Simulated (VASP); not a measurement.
Here is a VASP 6.6.1 calculation.

INCAR

```
PREC = Accurate
ENCUT = 520
EDIFF = 1E-7
ISMEAR = -1
SIGMA = 0.05
LREAL = F
LASPH = T
NELM = 100
ALGO = Normal
ISIF = 2
LWAVE = F
LCHARG = F
GGA = PS
IBRION = 2
NSW = 60
EDIFFG = -0.01
```

Contents of KPOINTS:

```
Automatic mesh
0
Gamma
  6 6 6
```

File POSCAR:

```
ScAl3
1.0
    4.0878065700      0.0204390328      0.0000000000
    0.0204390328      4.0878065700      0.0000000000
    0.0000000000      0.0000000000      4.0878065700
Sc Al
1 3
Direct
    0.0000000000      0.0000000000      0.0000000000
    0.5000000000      0.5000000000      0.0000000000
    0.0000000000      0.5000000000      0.5000000000
    0.5000000000      0.0000000000      0.5000000000
```

Potentials or basis: VASP PAW PBE potentials, release 64 (Sc_sv, Al).

Launch:

```console
$ cat potpaw_PBE.64/Sc_sv/POTCAR potpaw_PBE.64/Al/POTCAR > POTCAR
$ mpirun -np 1 vasp_std > vasp.out
```

Q: Predict the band gap on the k mesh.

A: Zero (bands 10 and 11 overlap by 3.79 eV).

Final structure:
```yaml
crystal:
  lattice:
    - [4.08781, 0.02044, 0.00000]
    - [0.02044, 4.08781, 0.00000]
    - [0.00000, 0.00000, 4.08781]
  atoms:
    - { symbol: Sc, position: [0.00000, 0.00000, 0.00000] }
    - { symbol: Al, position: [0.50000, 0.50000, 0.00000] }
    - { symbol: Al, position: [0.00000, 0.50000, 0.50000] }
    - { symbol: Al, position: [0.50000, 0.00000, 0.50000] }
```

The PBEsol relaxation behind this (4 atoms in its input) took 32 s of wall time on one MPI rank of Intel Xeon Platinum 8488C (Sapphire Rapids). The host was shared, so the time is rough.
